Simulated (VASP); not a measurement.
Set up this calculation in VASP 6.6.1, as the native input.

* Task: single point
* Functional: r2SCAN
* Potentials or basis: VASP PAW PBE potentials, release 64 (F, Cr_pv, Hg)
* Cutoff: 520 eV
* k mesh: 4 × 4 × 1, shifted
* Occupations: fermi-dirac, width 0.1 eV
* Spin: no spin polarisation
* Dipole correction: yes
* Further INCAR settings: ALGO = Normal; EDIFF = 1e-06

The system is CrHgF6, a slab with vacuum.

```xyz
8
Lattice="-5.1469 0.0000 0.0000 -2.5213 4.4497 0.0000 0.0000 0.0000 -20.3276" Properties=species:S:1:pos:R:3 pbc="T T T"
F    -5.9654    2.5480  -11.8053
F    -3.3842    0.8673  -11.8276
F    -3.2791    3.9256  -11.7864
F    -4.9980    0.8052   -9.8817
F    -2.4047    2.5653   -9.7290
F    -5.1211    3.8778   -9.8133
Cr   -6.7737    3.9741  -10.8078
Hg   -1.5563    0.9055   -8.5000
```

These files were run (other wordings do the same):

POSCAR

```
CrHgF6
1.0
   -5.1469200000      0.0000000000      0.0000000000
   -2.5213360000      4.4497290000      0.0000000000
    0.0000000000      0.0000000000    -20.3275722800
F Cr Hg
6 1 1
Direct
    0.8785000000      0.5726280000      0.5807536200
    0.5620300000      0.1949080000      0.5818487400
    0.2049220000      0.8822120000      0.5798210500
    0.8824270000      0.1809600000      0.4861233100
    0.1848080000      0.5765000000      0.4786116300
    0.5680660000      0.8714750000      0.4827575100
    0.8785560000      0.8931210000      0.5316801500
    0.2026920000      0.2034920000      0.4181512600
```

INCAR.step1

```
PREC = Accurate
ENCUT = 520
ISMEAR = 0
SIGMA = 0.1
LREAL = F
LASPH = T
NELM = 100
LMAXMIX = 4
LDIPOL = T
IDIPOL = 3
DIPOL = 0.5 0.5 0.517
GGA = PE
ALGO = Normal
EDIFF = 1E-4
LWAVE = T
LCHARG = F
```

INCAR.step2

```
PREC = Accurate
ENCUT = 520
EDIFF = 1E-6
ISMEAR = -1
SIGMA = 0.1
LREAL = F
LASPH = T
NELM = 100
ALGO = Normal
ISIF = 2
LWAVE = F
LCHARG = F
LMAXMIX = 4
LDIPOL = T
IDIPOL = 3
DIPOL = 0.5 0.5 0.517
METAGGA = R2SCAN
LMIXTAU = T
LORBIT = 11
ISTART = 1
```

KPOINTS

```
Automatic mesh
0
Gamma
  4 4 1
  0.5 0.5 0
```

Potentials or basis: VASP PAW PBE potentials, release 64 (F, Cr_pv, Hg).

Run with:

```console
$ cat potpaw_PBE.64/F/POTCAR potpaw_PBE.64/Cr_pv/POTCAR potpaw_PBE.64/Hg/POTCAR > POTCAR
$ cp INCAR.step1 INCAR
$ mpirun -np 1 vasp_std > vasp.out
$ cp INCAR.step2 INCAR
$ mpirun -np 1 vasp_std > vasp.out
```

It gave:

```yaml
Largest_force: 6.272 eV/Å
Band_gap_on_the_k_mesh: 0.16 eV (least direct gap 0.19 eV)
Valence_electrons_inside_the_program's_atomic_spheres: F 5.99, 6.10, 6.07 (each value once); Cr 10.86; Hg 10.29
```

Caveat: the PAW data sets were made with another functional, which shifts forces and pressure a little; spin-orbit coupling is left out, which moves the levels of the heavy elements.

Wall time 29 min on 1 thread of AMD EPYC 7R13 Processor (Zen 3) (shared host), peak memory 0.68 GiB.
